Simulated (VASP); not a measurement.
CdS:

```
Cd S
1.0
     0.00000    2.75324    2.75324
     2.75324    0.00000    2.75324
     2.75324    2.75324    0.00000
Cd S
1 1
Cartesian
  0.0000 0.0000 0.0000
  2.7532 2.7532 2.7532
```

| Quantity | Value |
| --- | --- |
| Program | VASP 6.6.1 |
| Task | relaxation of cell and atoms |
| Functional | PBEsol |
| Potentials or basis | VASP PAW PBE potentials, release 64 (Cd_sv_GW, S) |
| Cutoff | 630 eV |
| k mesh | 12 × 12 × 12 |
| Occupations | gaussian, width 0.01 eV |
| Spin | no spin polarisation |

At the start: pressure -4.5 GPa; volume 20.87 Å³/atom.

Q: Where does the relaxation end?

A: Over 3 steps the energy falls by 18.0 meV/atom and the volume is 19.65 Å³/atom (-5.8 %); space group Fm-3m (No. 225, to 0.1 Å) before and after.

Step by step:
| step | energy change (eV) | largest force (eV/Å) | pressure (GPa) | volume (Å³) |
| --- | --- | --- | --- | --- |
| 1 | 0.0000 | 0.0000 | -4.49 | 41.74 |
| 2 | -0.0289 | 0.0000 | 2.33 | 38.30 |
| 3 | -0.0361 | 0.0000 | 0.00 | 39.31 |

Final structure:
```cif
data_structure
_symmetry_space_group_name_H-M 'P 1'
_symmetry_Int_Tables_number 1
_cell_length_a 3.8164
_cell_length_b 3.8164
_cell_length_c 3.8164
_cell_angle_alpha 60.000
_cell_angle_beta 60.000
_cell_angle_gamma 60.000
_cell_volume 39.31
loop_
_atom_site_label
_atom_site_type_symbol
_atom_site_fract_x
_atom_site_fract_y
_atom_site_fract_z
_atom_site_occupancy
Cd1 Cd 0.00000 0.00000 0.00000 1
S1 S 0.50000 0.50000 0.50000 1
```

Caveat: the PAW data sets were made with another functional, which shifts forces and pressure a little.

Cost: the PBEsol cell relaxation behind this (2 atoms in its input) took 3.1 min (wall time) on one MPI rank of Intel Xeon Platinum 8375C (Ice Lake). The command was `mpirun -np 1 vasp_std > vasp.out`. The host was shared, so the time is rough.
